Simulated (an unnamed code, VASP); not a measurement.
## BaRe in VASP and in the unnamed code

```
Ba Re
1.0
     3.72911    0.00000    0.00000
     0.00000    3.72911    0.00000
     0.00000    0.00000    3.72911
Ba Re
1 1
Cartesian
  0.0000 0.0000 0.0000
  1.8646 1.8646 1.8646
```

Alike in both runs: task single point; functional r2SCAN; k mesh 10 × 10 × 10; occupations gaussian, width 0.05 eV; no spin polarisation.

```csv
,VASP,unnamed code
version,VASP 6.6.1,unnamed code
potentials or method,"VASP PAW PBE potentials, release 64 (Ba_sv, Re_sv_GW)","scalar-relativistic, plane waves, PAW"
plane-wave cutoff (eV),610,500
valence electrons in the cell,25,25
```

The unnamed code gave:

```
gap on the k mesh at the Fermi level (eV) : none
pressure (GPa)                            : -0.9
```

**Question.** Which values does VASP return?

**Answer.** gap on the k mesh at the Fermi level (eV): none; pressure (GPa): 0.7.

VASP's potentials were made for PBE, not for r2SCAN. A gap of «none» marks a metal or a gap that the smearing closes.

Neither program's run includes spin-orbit coupling.

Cost of the runs:

- unnamed code: 4.3 s of wall time on 2 threads of an Arm Neoverse V1, started by `dft run input.yaml --threads 2 --pin off --max-ram 2662MiB --backend cpu --events-out ev --progress --plain --runs-dir out`.

Each time is that of a single run on a host shared with other jobs, which can slow it. A time includes anything else that the run computed. The unnamed code was a development build. These times show the scale of the cost.
